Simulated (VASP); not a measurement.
# ZnCd2Te2S (P4/mmm) in VASP: a series of runs

ZnCd2Te2S is run at these levels: PBE; tasks: single point, relaxation of cell and atoms.

All numbers are computed with VASP 6.6.1; they aren't measurements. Logs are shortened: lines on timing, memory, paths and dates and some standing lists are left out, and cuts for length are marked.

### 1 The cell of the first run

It takes space group P4/mmm (No. 123, tetragonal). The conventional cell has a = 5.363 Å, b = 5.363 Å, c = 6.078 Å, α = 90.00°, β = 90.00°, γ = 90.00°. Zn (site symmetry 4/mmm) has 4 Te at 2.68 Å within 3.5 Å. Cd (site symmetry mmm) has 2 S at 2.68 Å and 2 Te at 3.04 Å within 3.5 Å. Within 3.5 Å of Te (site symmetry mmm) lie 2 Zn at 2.68 Å and 2 Cd at 3.04 Å. Within 3.5 Å of S (site symmetry 4/mmm) lie 4 Cd at 2.68 Å.

The cell was generated, and may not be a known phase.

### 2 Single point, PBE

Contents of INCAR:

```
  PREC = Accurate
  ENCUT = 520
  EDIFF = 1E-6
  ISMEAR = 0
  SIGMA = 0.1
  LREAL = False
  LASPH = True
  NELM = 80
  ALGO = Fast
  ISIF = 2
  LWAVE = False
  LCHARG = True
  GGA = PE
  LELF = True
  LVHAR = True
  NBANDS = 36
```

Contents of KPOINTS:

```
regular mesh
0
Gamma
  4 4 4
```

Contents of POSCAR:

```
ZnCd2Te2S
1.0
    5.3627476277      0.0000000000      0.0000000000
    0.0000000000      5.3627476277      0.0000000000
    0.0000000000      0.0000000000      6.0779780860
Zn Cd Te S
1 2 2 1
Direct
    0.5000000000      0.5000000000      0.0000000000
    0.5000000000      0.0000000000      0.5000000000
    0.0000000000      0.5000000000      0.5000000000
    0.5000000000      0.0000000000      0.0000000000
    0.0000000000      0.5000000000      0.0000000000
    0.0000000000      0.0000000000      0.5000000000
```

Potentials or basis: VASP PAW PBE potentials, release 64 (Zn, Cd, Te, S).

Run with:

```
> cat potpaw_PBE.64/Zn/POTCAR potpaw_PBE.64/Cd/POTCAR potpaw_PBE.64/Te/POTCAR potpaw_PBE.64/S/POTCAR > POTCAR
> mpirun -np 1 vasp_std > vasp.out
```

OUTCAR:

```text
PREC = Accurate
   ENCUT = 520
   EDIFF = 1E-6
   ISMEAR = 0
   LREAL = False
   LASPH = True
   NELM = 80
   ISIF = 2
   GGA = PE

 ion  position               nearest neighbor table
   1  0.500  0.500  0.000-   4 2.68   5 2.68   4 2.68   5 2.68
   2  0.500  0.000  0.500-   6 2.68   6 2.68   4 3.04   4 3.04
   3  0.000  0.500  0.500-   6 2.68   6 2.68   5 3.04   5 3.04
   4  0.500  0.000  0.000-   1 2.68   1 2.68   2 3.04   2 3.04
   5  0.000  0.500  0.000-   1 2.68   1 2.68   3 3.04   3 3.04
   6  0.000  0.000  0.500-   2 2.68   3 2.68   3 2.68   2 2.68

  LATTYP: Found a simple tetragonal cell.
 ALAT       =     5.3627476277
 C/A-ratio  =     1.1333701505

  Lattice vectors:

 A1 = (   5.3627476277,   0.0000000000,   0.0000000000)
 A2 = (   0.0000000000,   5.3627476277,   0.0000000000)
 A3 = (   0.0000000000,   0.0000000000,   6.0779780860)

Analysis of symmetry for initial positions (statically):
=====================================================================
 Subroutine PRICEL returns:
 Original cell was already a primitive cell.

 Routine SETGRP: Setting up the symmetry group for a
 simple tetragonal supercell.

 Subroutine GETGRP returns: Found 16 space group operations
 (whereof 16 operations were pure point group operations)
 out of a pool of 16 trial point group operations.

The static configuration has the point symmetry D_4h.

Analysis of symmetry for dynamics (positions and initial velocities):
=====================================================================
 Subroutine PRICEL returns:
 Original cell was already a primitive cell.

 Routine SETGRP: Setting up the symmetry group for a
 simple tetragonal supercell.

 Subroutine GETGRP returns: Found 16 space group operations
 (whereof 16 operations were pure point group operations)
 out of a pool of 16 trial point group operations.

The dynamic configuration has the point symmetry D_4h.

 Subroutine INISYM returns: Found 16 space group operations
 (whereof 16 operations are pure point group operations),
 and found     1 'primitive' translations

----------------------------------------------------------------------------------------

                                     Primitive cell

  volume of cell :     174.7969

  direct lattice vectors                    reciprocal lattice vectors
     5.362747628  0.000000000  0.000000000     0.186471576  0.000000000  0.000000000
     0.000000000  5.362747628  0.000000000     0.000000000  0.186471576  0.000000000
     0.000000000  0.000000000  6.077978086     0.000000000  0.000000000  0.164528398

  length of vectors
     5.362747628  5.362747628  6.077978086     0.186471576  0.186471576  0.164528398

  position of ions in fractional coordinates (direct lattice)
     0.500000000  0.500000000  0.000000000
     0.500000000  0.000000000  0.500000000
     0.000000000  0.500000000  0.500000000
     0.500000000  0.000000000  0.000000000
     0.000000000  0.500000000  0.000000000
     0.000000000  0.000000000  0.500000000

  ion indices of the primitive-cell ions
   primitive index   ion index
                 1           1
                 2           2
                 3           3
                 4           4
                 5           5
                 6           6

----------------------------------------------------------------------------------------

 KPOINTS: regular mesh

Automatic generation of k-mesh.
 Grid dimensions read from file:
 generate k-points for:    4    4    4

 Generating k-lattice:

  Cartesian coordinates                     Fractional coordinates (reciprocal lattice)
     0.046617894  0.000000000  0.000000000     0.250000000  0.000000000  0.000000000
     0.000000000  0.046617894  0.000000000     0.000000000  0.250000000  0.000000000
     0.000000000  0.000000000  0.041132100     0.000000000  0.000000000  0.250000000

  Length of vectors
     0.046617894  0.046617894  0.041132100

  Shift w.r.t. Gamma in fractional coordinates (k-lattice)
     0.000000000  0.000000000  0.000000000

 Subroutine IBZKPT returns following result:
 ===========================================

 Found     18 irreducible k-points:

 Following reciprocal coordinates:
            Coordinates               Weight
  0.000000  0.000000  0.000000      1.000000
  0.250000  0.000000  0.000000      4.000000
  0.500000  0.000000  0.000000      2.000000
  0.250000  0.250000  0.000000      4.000000
  0.500000  0.250000  0.000000      4.000000
  0.500000  0.500000  0.000000      1.000000
[... 10 lines left out ...]
  0.500000  0.250000  0.500000      4.000000
  0.500000  0.500000  0.500000      1.000000
   k-points           NKPTS =     18   k-points in BZ     NKDIM =     18   number of bands    NBANDS=     36
   number of dos      NEDOS =    301   number of ions     NIONS =      6
   total plane-waves  NPLWV =  76800
   dimension x,y,z NGX =    40 NGY =   40 NGZ =   48
   dimension x,y,z NGXF=    80 NGYF=   80 NGZF=   96
   ions per type =               1   2   2   1
   NGX,Y,Z   is equivalent  to a cutoff of  12.40, 12.40, 13.13 a.u.
   NGXF,Y,Z  is equivalent  to a cutoff of  24.80, 24.80, 26.26 a.u.
 SYSTEM =  unknown system
   PREC   = accura    normal or accurate (medium, high low for compatibility)
   ISTART =      0    job   : 0-new  1-cont  2-samecut
   ICHARG =      2    charge: 1-file 2-atom 10-const
   ISPIN  =      1    spin polarized calculation?
   LNONCOLLINEAR =      F non collinear calculations
   LSORBIT =      F    spin-orbit coupling
   LASPH  =      T    aspherical Exc in radial PAW
   ENCUT  =  520.0 eV  38.22 Ry    6.18 a.u.   9.97  9.97 11.30*2*pi/ulx,y,z
   NELM   =     80;   NELMIN=  2; NELMDL= -5     # of ELM steps
   EDIFF  = 0.1E-05   stopping-criterion for ELM
   LREAL  =      F    real-space projection
   EDIFFG = 0.1E-04   stopping-criterion for IOM
   NSW    =      0    number of steps for IOM
   IBRION =     -1    ionic relax: 0-MD 1-quasi-New 2-CG
   NFREE  =      0    steps in history (QN), initial steepest desc. (CG)
   ISIF   =      2    stress and relaxation
   ISYM   =      2    0-nonsym 1-usesym 2-fastsym
   POTIM  = 0.5000    time-step for ionic-motion
   TEBEG  =    0.0;   TEEND  =   0.0 temperature during run
   PSTRESS=    0.0 pullay stress
   NELECT =      54.0000    total number of electrons
   NUPDOWN=      -1.0000    fix difference up-down
   EMIN   =  10.00;   EMAX   =-10.00  energy-range for DOS
   EFERMI =   0.00;   METHOD = LEGACY
   ISMEAR =     0;   SIGMA  =   0.10  broadening in eV -4-tet -1-fermi 0-gaus
   EFERMI_NEDOS =   21; number of points for ismear=-14 and -15
   IALGO  =     68    algorithm
   IMIX   =      4    mixing-type and parameters
     AMIX     =   0.40;   BMIX     =  1.00
     AMIX_MAG =   1.60;   BMIX_MAG =  1.00
  volume/ion in A,a.u.               =      29.13       196.60
  Fermi-wavevector in a.u.,A,eV,Ry     =   1.106695  2.091351 16.664074  1.224775
  Thomas-Fermi vector in A             =   2.243200
   LORBIT       =      0    0 simple, 1 ext, 2 COOP (PROOUT), +10 PAW based schemes
   GGA     = PE    functional components
   LHFCALC =     F    Hartree Fock is set to
   AEXX    =    0.0000 exact exchange contribution
   IVDW    =     0    specifies the selected vdW correction
   LEPSILON=     F    determine dielectric tensor
   LRPA    =     F    only Hartree local field effects (RPA)
 non-spin polarized calculation
 RMM-DIIS sequential band-by-band and
 Gauss-broadening in eV      SIGMA  =   0.10
  energy-cutoff  :      520.00
  volume of cell :      174.80
 maximum number of plane-waves:      4736
 NGX is ok and might be reduce to    40

 number of electron      54.0000023 magnetization

 Free energy of the ion-electron system (eV)
  ---------------------------------------------------
  ext. energy  EPLUGINS =         0.00000000
  ---------------------------------------------------
  free energy    TOTEN  =       -12.61220708 eV

  energy without entropy =      -12.58718741  energy(sigma->0) =      -12.59969724

 E-fermi :   3.0766     XC(G=0):  -9.0635

 val. band max:        3.0615856681   @ k =   0.5000   0.2500   0.2500
 cond. band min:       3.0786355184   @ k =   0.2500   0.2500   0.0000
 fundamental gap:      0.0170498503
 Fermi energy:         3.0765630323

 k-point     1 :       0.0000    0.0000    0.0000
  band No.  band energies     occupation
      1      -9.6330      2.00000
      2      -8.8314      2.00000
      3      -7.7059      2.00000
      4      -5.7870      2.00000
      5      -5.6993      2.00000
      6      -5.6541      2.00000
[... 28 lines left out ...]
     35       8.0419      0.00000
     36       8.1399      0.00000

 k-point     2 :       0.2500    0.0000    0.0000
  band No.  band energies     occupation
      1      -9.4991      2.00000
      2      -8.6755      2.00000
      3      -7.8415      2.00000
      4      -5.7459      2.00000
      5      -5.6949      2.00000
      6      -5.6524      2.00000
[... 28 lines left out ...]
     35       9.1955      0.00000
     36       9.3097      0.00000

 k-point     3 :       0.5000    0.0000    0.0000
  band No.  band energies     occupation
      1      -9.3419      2.00000
      2      -8.4027      2.00000
      3      -8.1102      2.00000
      4      -5.8436      2.00000
      5      -5.6450      2.00000
      6      -5.6427      2.00000
[... 28 lines left out ...]
     35       8.6924      0.00000
     36       9.1655      0.00000
[... 508 lines left out ...]
 k-point    17 :       0.5000    0.2500    0.5000
  band No.  band energies     occupation
      1      -9.1819      2.00000
      2      -8.1037      2.00000
      3      -7.9569      2.00000
      4      -5.9044      2.00000
      5      -5.7944      2.00000
      6      -5.7564      2.00000
[... 28 lines left out ...]
     35       7.4686      0.00000
     36       7.7312      0.00000

 k-point    18 :       0.5000    0.5000    0.5000
  band No.  band energies     occupation
      1      -9.0427      2.00000
      2      -7.9284      2.00000
      3      -7.9284      2.00000
      4      -5.9383      2.00000
      5      -5.9383      2.00000
      6      -5.7536      2.00000
[... 28 lines left out ...]
     35       7.2951      0.00000
     36       7.5120      0.00000

------------------------ aborting loop because EDIFF is reached ----------------------------------------

  FORCE on cell =-STRESS in cart. coord.  units (eV):
  Direction    XX          YY          ZZ          XY          YZ          ZX
  --------------------------------------------------------------------------------------
  -------------------------------------------------------------------------------------
  Total        0.0097540      0.0097540      0.3449983      0.0000000     -0.0000000      0.0000000
  in kB        0.0894043      0.0894043      3.1622317      0.0000000     -0.0000000      0.0000000
  external PRESSURE =       1.1136801 kB  Pullay stress =       0.0000000 kB

 VOLUME and BASIS-vectors are now :
 -----------------------------------------------------------------------------
  energy-cutoff  :      520.00
  volume of cell :      174.80
      direct lattice vectors                 reciprocal lattice vectors
     5.362747628  0.000000000  0.000000000     0.186471576  0.000000000  0.000000000
     0.000000000  5.362747628  0.000000000     0.000000000  0.186471576  0.000000000
     0.000000000  0.000000000  6.077978086     0.000000000  0.000000000  0.164528398

 POSITION                                       TOTAL-FORCE (eV/Angst)
 -----------------------------------------------------------------------------------
      2.68137      2.68137      0.00000         0.000000      0.000000      0.000000
      2.68137      0.00000      3.03899         0.000000      0.000000      0.000000
      0.00000      2.68137      3.03899         0.000000      0.000000      0.000000
      2.68137      0.00000      0.00000         0.000000      0.000000      0.000000
      0.00000      2.68137      0.00000         0.000000      0.000000      0.000000
      0.00000      0.00000      3.03899         0.000000      0.000000      0.000000
 -----------------------------------------------------------------------------------
    total drift:                               -0.000000      0.000000     -0.000000

  FREE ENERGIE OF THE ION-ELECTRON SYSTEM (eV)
  ---------------------------------------------------
  free  energy   TOTEN  =       -12.6122070802 eV

  energy  without entropy=      -12.5871874082  energy(sigma->0) =      -12.59969724
```

It took 2.1 min on 1 thread of Oxide Virtual Turin-like, shared host; peak memory 0.3 GiB.

Results:

```
Free energy            : -12.6122 eV
Pressure               : 0.1 GPa
Band gap on the k mesh : zero (bands 27 and 28 overlap by 1.26 eV)
```

Stress tensor (GPa, compression positive):
```
0.01 0.00 0.00
0.00 0.01 0.00
0.00 0.00 0.32
```

Caveat: spin-orbit coupling is left out, which moves the levels of the heavy elements.

[end of part 1 of 2]

The gap in the log of VASP goes by the Fermi energy; the results here count the filled bands.